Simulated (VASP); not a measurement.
Wanted: the native input for a VASP 6.6.1 run.

```yaml
Task: single point
Functional: PBE
Dispersion: D4
Potentials_or_basis: VASP PAW PBE potentials, release 64 (S, Zr_sv)
Cutoff: 400 eV
k_mesh: 12 × 12 × 1
Occupations: gaussian, width 0.04 eV
Spin: no spin polarisation
Dipole_correction: yes
Further_INCAR_settings: ALGO = Normal; EDIFF = 1e-06; NBANDS = 19; NELMDL = -8
```

The structure of ZrS2 lies in POSCAR:

```
ZrS2
1.0
    3.6805131201      0.0000000000      0.0000000000
   -1.8402565601      3.1874178610      0.0000000000
    0.0000000000      0.0000000000     23.7200000000
S Zr
2 1
Direct
    0.3333333333      0.6666666667      0.3208286290
    0.6666666667      0.3333333333      0.4423982481
    0.0000000000      0.0000000000      0.3815933496
```

These files were run (other wordings do the same):

INCAR

```
  ALGO = Normal
  DIPOL = 0.5 0.5 0.382
  EDIFF = 1E-6
  ENCUT = 400
  GGA = PE
  GGA_COMPAT = False
  IDIPOL = 3
  ISIF = 2
  ISMEAR = 0
  IVDW = 13
  LASPH = True
  LCHARG = True
  LDIPOL = True
  LELF = True
  LREAL = False
  LVACPOTAV = True
  LVHAR = True
  LWAVE = False
  NBANDS = 19
  NELM = 120
  NELMDL = -8
  PREC = Accurate
  SIGMA = 0.04
```

KPOINTS

```
k-points
0
Gamma
  12 12 1
```

Potentials or basis: VASP PAW PBE potentials, release 64 (S, Zr_sv).

Launch:

```console
$ cat potpaw_PBE.64/S/POTCAR potpaw_PBE.64/Zr_sv/POTCAR > POTCAR
$ mpirun -np 1 vasp_std > vasp.out
```

Results of the run:

The largest force is 0.012 eV/Å. The band gap on the k mesh is 1.21 eV (least direct gap 1.70 eV) and the dispersion energy per atom is -0.198 eV.

Wall time 110 s on 1 thread of Intel Xeon 8481C (shared host), peak memory 0.31 GiB.
